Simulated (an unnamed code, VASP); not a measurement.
**One calculation of Al, two programs**

```
Al
1.0
     0.00000    1.99161    1.99161
     1.99161    0.00000    1.99161
     1.99161    1.99161    0.00000
Al
1
Cartesian
  0.0000 0.0000 0.0000
```

Alike in both runs: task single point; functional LDA; k mesh 14 × 14 × 14; no spin polarisation.

|  | VASP | unnamed code |
| --- | --- | --- |
| version | VASP 6.6.1 | unnamed code |
| potentials or method | VASP PAW LDA potentials, release 64 (Al), cutoff 520 eV | plane waves (420 eV) with PAW, scalar-relativistic |
| occupations | methfessel-paxton of order 1, width 0.3 eV | cold, width 0.3 eV |
| valence electrons in the cell | 3 | 3 |

The unnamed code gave:

* pressure (GPa): -0.2

Problem. Which values does VASP return?

Solution. Pressure (GPa): -0.1.

LDA's correlation is that of Perdew and Zunger in VASP and of Perdew and Wang (1992) in the unnamed code.

How long it took:

|  | VASP | unnamed code |
| --- | --- | --- |
| wall time | not given | 0.47 s |
| run on | 1 core | 2 threads |
| processor | AMD EPYC 9R45 (Zen 5) | Arm Neoverse V1 |
| launch command | `mpirun -np 1 vasp_std > vasp.out` | `dft run input.yaml --threads 2 --pin off --max-ram 5120MiB --backend cpu --events-out ev --progress --plain --runs-dir out` |

Each run was timed once on a shared host, so it is rough. A run may also have computed things that aren't shown. The unnamed code was a development build. These times show the scale of the cost.
